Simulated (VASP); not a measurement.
## WS2: single point with PBEsol

The system is WS2.

```
W S
1.0
     3.14613    0.00000    0.00000
    -1.57307    2.72463    0.00000
     0.00000    0.00000   12.69173
W S
2 4
Cartesian
  0.0000 1.8164 3.1729
  1.5731 0.9082 9.5188
  -0.0600 1.8164 7.9512
  1.5131 0.9082 1.6054
  0.0600 1.8164 11.0864
  1.6331 0.9082 4.7405
```

This cell differs from its parent crystal: atoms displaced along a vibrational mode.

```json
{"Program": "VASP 6.6.1", "Task": "single point", "Functional": "PBEsol", "Potentials or basis": "VASP PAW PBE potentials, release 64 (W_sv, S)", "Cutoff": "520 eV", "k mesh": "12 × 12 × 2", "Occupations": "gaussian, width 0.05 eV", "Spin": "no spin polarisation"}
```

The pressure is 0.4 GPa, the largest force is 0.623 eV/Å and the band gap on the k mesh is 1.10 eV (least direct gap 1.86 eV).

Forces in eV/Å, atoms in the order of the input:
```
W    0.000  0.060  0.000
W    0.000 -0.060  0.000
S    0.619  0.031 -0.068
S    0.619 -0.031 -0.068
S   -0.619  0.031  0.068
S   -0.619 -0.031  0.068
```

Stress tensor (GPa, compression positive):
```
 0.26  0.00 -5.57
 0.00  0.24  0.00
-5.57  0.00  0.61
```

Levels at points of the mesh, in eV from the valence-band top:
| k point | band 22 | band 23 | band 24 | band 25 | band 26 | band 27 | band 28 | band 29 | band 30 | band 31 |
| --- | --- | --- | --- | --- | --- | --- | --- | --- | --- | --- |
| (0.00, 0.00, 0.00) | -2.09 | -2.08 | -1.64 | -1.11 | 0.00 | 2.36 | 2.37 | 2.38 | 2.39 | 2.64 |
| (0.50, 0.00, 0.00) | -2.69 | -1.78 | -1.65 | -1.55 | -1.44 | 2.46 | 2.49 | 2.73 | 3.01 | 3.24 |
| (0.00, 0.50, 0.00) | -2.69 | -1.78 | -1.64 | -1.57 | -1.45 | 2.46 | 2.49 | 2.73 | 3.01 | 3.25 |
| (0.00, 0.00, 0.50) | -2.10 | -2.10 | -2.10 | -0.33 | -0.33 | 2.36 | 2.36 | 2.39 | 2.39 | 2.67 |
| (0.50, 0.00, 0.50) | -2.70 | -1.72 | -1.71 | -1.49 | -1.49 | 2.47 | 2.47 | 2.88 | 2.91 | 3.50 |
| (0.00, 0.50, 0.50) | -2.77 | -1.71 | -1.71 | -1.50 | -1.50 | 2.47 | 2.47 | 2.89 | 2.89 | 3.52 |

Wall time 4.5 min on 1 thread of Intel Xeon 8481C (shared host), peak memory 0.4 GiB.

Caveat: the cell differs from its parent crystal (atoms displaced along a vibrational mode); the PAW data sets were made with another functional, which shifts forces and pressure a little; spin-orbit coupling is left out, which moves the levels of the heavy elements; this functional lacks dispersion, which binds layers or chains, so the pressure and a relaxed spacing across them are unreliable. A k mesh can miss the band edges.
